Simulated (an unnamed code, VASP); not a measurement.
# Two plane-wave programs on Cu2O

Contents of INCAR:

```
SYSTEM = Cu2O
PREC = Accurate
ENCUT = 600
EDIFF = 1E-6
ISMEAR = 0
SIGMA = 0.02
LREAL = .FALSE.
LASPH = .TRUE.
NELM = 120
ALGO = Normal
ISIF = 2
LWAVE = .FALSE.
LCHARG = .FALSE.
GGA = PE
NBANDS = 37
GGA_COMPAT = .FALSE.
```

File KPOINTS:

```
regular mesh
0
G
  8 8 8
  0 0 0
```

The input POSCAR:

```
Cu2O
1.0
    4.2982410528      0.0000000000      0.0000000000
    0.0000000000      4.2982410528      0.0000000000
    0.0000000000      0.0000000000      4.2982410528
Cu O
4 2
Direct
    0.2500000000      0.2500000000      0.2500000000
    0.2500000000      0.7500000000      0.7500000000
    0.7500000000      0.7500000000      0.2500000000
    0.7500000000      0.2500000000      0.7500000000
    0.0000000000      0.0000000000      0.0000000000
    0.5000000000      0.5000000000      0.5000000000
```

Input for the unnamed code:

```yaml
crystal:
  lattice:
    - [4.2982410528, 0.0, 0.0]
    - [0.0, 4.2982410528, 0.0]
    - [0.0, 0.0, 4.2982410528]
  atoms:
    - { symbol: Cu, position: [0.25, 0.25, 0.25] }
    - { symbol: Cu, position: [0.25, 0.75, 0.75] }
    - { symbol: Cu, position: [0.75, 0.75, 0.25] }
    - { symbol: Cu, position: [0.75, 0.25, 0.75] }
    - { symbol: O, position: [0.0, 0.0, 0.0] }
    - { symbol: O, position: [0.5, 0.5, 0.5] }
basis:
  ecutwfc: 420
kpoints:
  mp_grid: { grid: [8, 8, 8] }
  band_path: { path: [VBM, CBM], npoints: 2 }
hamiltonian:
  xc: pbe
scf:
  occupations: { method: gaussian, width: 0.02 }
output:
  forces: false
  stress: false
  eigenvalues: true
checkpoint:
  read: start.run
  write: ck
  compress: false
  write_wavefunctions: false
  write_every: 100000
```

Alike in both runs: task single point; functional PBE; k mesh 8 × 8 × 8; occupations gaussian, width 0.02 eV; no spin polarisation.

|  | VASP | unnamed code |
| --- | --- | --- |
| version | VASP 6.6.1 | unnamed code |
| potentials or method | VASP PAW PBE potentials, release 64 (Cu, O) | scalar-relativistic, plane waves, PAW |
| plane-wave cutoff (eV) | 600 | 420 |
| valence electrons in the cell | 56 | 88 |

```tsv
	VASP	unnamed code	unnamed code less VASP
gap on the k mesh at the Fermi level (eV)	0.48	0.48	-0.004
least direct gap on the mesh (eV)	0.48	0.48	-0.004
```

VASP's potentials hold 56 valence electrons a cell and the unnamed code's 88, so a difference there can come from the potentials and not from the codes.

How long it took:

|  | unnamed code | VASP |
| --- | --- | --- |
| wall time | 13 s | not given |
| run on | 1 thread | 1 core |
| processor | Arm Neoverse V1 | Intel Xeon 8259CL |
| launch command | `dft run input.yaml --threads 1 --pin off --max-ram 2560MiB --backend cpu --events-out ev --progress --plain --runs-dir out` | `mpirun -np 1 vasp_std > vasp.out` |

Each run was timed once on a shared host, so it is rough. A run may also have computed things that aren't shown. The unnamed code was a development build. These times show the scale of the cost.
